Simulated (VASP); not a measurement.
Input of a VASP 6.6.1 run:

INCAR

```
PREC     = Accurate       # precision mode
ENCUT    = 640            # plane-wave cutoff, eV
EDIFF    = 1E-6           # SCF threshold, eV
ISMEAR   = 0              # smearing method
SIGMA    = 0.05           # smearing width, eV
LREAL    = F              # projectors in reciprocal space
LASPH    = T              # aspherical terms in the spheres
NELM     = 300            # most SCF steps
ALGO     = Normal         # electronic algorithm
ISIF     = 2              # what is computed and relaxed
LWAVE    = F              # write WAVECAR
LCHARG   = F              # write CHGCAR
LDIPOL   = T            
IDIPOL   = 3            
DIPOL    = 0.5 0.5 0.500
GGA      = PS             # functional
EFIELD   = -1.5         
NBANDS   = 66             # bands
GGA_COMPAT= F            
NELMDL   = -8           
AMIX     = 0.1          
BMIX     = 1E-4         
AMIX_MAG = 0.4          
BMIX_MAG = 1E-4         
KPAR     = 4
```

File KPOINTS:

```
regular mesh
0
Gamma
  9 9 1
```

Contents of POSCAR:

```
GaN
1.0
    3.1825784921      0.0000000000      0.0000000000
   -1.5912892461      2.7561938237      0.0000000000
    0.0000000000      0.0000000000     28.6033856423
N Ga
6 6
Direct
    0.3333333333      0.6666666667      0.2622067224
    0.6666666667      0.3333333333      0.3528502941
    0.3333333333      0.6666666667      0.4434938658
    0.6666666667      0.3333333333      0.5341374375
    0.3333333333      0.6666666667      0.6247810091
    0.6666666667      0.3333333333      0.7154245808
    0.6666666667      0.3333333333      0.2845754192
    0.3333333333      0.6666666667      0.3752189909
    0.6666666667      0.3333333333      0.4658625625
    0.3333333333      0.6666666667      0.5565061342
    0.6666666667      0.3333333333      0.6471497059
    0.3333333333      0.6666666667      0.7377932776
```

Potentials or basis: VASP PAW PBE potentials, release 64 (N, Ga_d).

Run with:

```sh
$ cat potpaw_PBE.64/N/POTCAR potpaw_PBE.64/Ga_d/POTCAR > POTCAR
$ mpirun -np 4 vasp_std > vasp.out
```

What does it give for the band gap on the k mesh?

Zero (bands 54 and 55 overlap by 0.54 eV).

Estimate the largest force.

1.699 eV/Å.

Forces in eV/Å, atoms in the order of the input:
```
N    0.000  0.000  1.202
N    0.000  0.000  0.863
N    0.000  0.000  0.561
N    0.000  0.000  0.542
N    0.000  0.000  0.500
N    0.000  0.000  0.603
Ga   0.000  0.000 -1.699
Ga   0.000  0.000 -0.666
Ga   0.000  0.000 -0.547
Ga   0.000  0.000 -0.559
Ga   0.000  0.000 -0.792
Ga   0.000  0.000 -0.009
```

Caveat: the PAW data sets were made with another functional, which shifts forces and pressure a little.

The PBEsol single point behind this (12 atoms in its input) took 26 min (wall time) on 4 MPI ranks of Intel Xeon 6975P-C (Granite Rapids). The host was shared, so the time is rough.
